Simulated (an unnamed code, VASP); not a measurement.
SiPb in VASP and in the unnamed code

```
Pb Si
1.0
     0.00000    2.95018    2.95018
     2.95018    0.00000    2.95018
     2.95018    2.95018    0.00000
Pb Si
1 1
Direct
  0.00000 0.00000 0.00000
  0.50000 0.50000 0.50000
```

Change from the starting cell: volume scaled by 1.02, PAW files.

Alike in both runs: task electric field gradients; functional PBE; k mesh 13 × 13 × 13; occupations fermi-dirac, width 0.05 eV; no spin polarisation.

```csv
,VASP,unnamed code
version,VASP 6.6.1,unnamed code
potentials or method,"VASP PAW PBE potentials, release 64 (Pb_d, Si)","PAW with the unnamed code's default frozen-core files, scalar-relativistic"
plane-wave cutoff (eV),520,420
valence electrons in the cell,18,18
```

```csv
,VASP,unnamed code,unnamed code less VASP
pressure (GPa),-1.0,-1.0,+0.03
```

With one functional, cell and mesh, what is left measures potentials, basis and numerics.

Neither program's run includes spin-orbit coupling.

How long it took:

- unnamed code: 4.2 s of wall time on 1 thread (processor not recorded), started by `dft run input.yaml --threads 1 --pin off --max-ram 2048MiB --backend cpu --events-out ev --progress --plain --runs-dir out`.

Each time is that of a single run on a shared host, so it is rough. A run may also have computed things that aren't shown. The unnamed code was a development build. These times show the scale of the cost.
